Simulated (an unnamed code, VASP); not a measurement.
# One calculation of SiN, two programs

```
CELL_PARAMETERS angstrom
1.47551 2.55567 0.00000
-2.95103 0.00000 0.00000
0.00000 0.00000 7.85043
ATOMIC_POSITIONS crystal
Si 0.66667 0.33334 0.25000
Si 0.33333 0.66667 0.75000
N 0.66667 0.33334 0.75000
N 0.33333 0.66667 0.25000
```

Alike in both runs: task single point; functional PBE; k mesh 13 × 13 × 5; no spin polarisation.

|  | VASP | unnamed code |
| --- | --- | --- |
| version | VASP 6.6.1 | unnamed code |
| potentials or method | VASP PAW PBE potentials, release 64 (Si, N) | PAW plane waves |
| plane-wave cutoff (eV) | 600 | 420 |
| occupations | fermi-dirac, width 0.1 eV | fermi-dirac |
| valence electrons in the cell | 18 | 18 |

```csv
,VASP,unnamed code,unnamed code less VASP
pressure (GPa),10.9,11.2,+0.31
"traceless stress, the component that is largest in VASP (GPa)",-13.01,-13.17,-0.160
```

The unnamed code's warnings: structure snapped to symmetry.
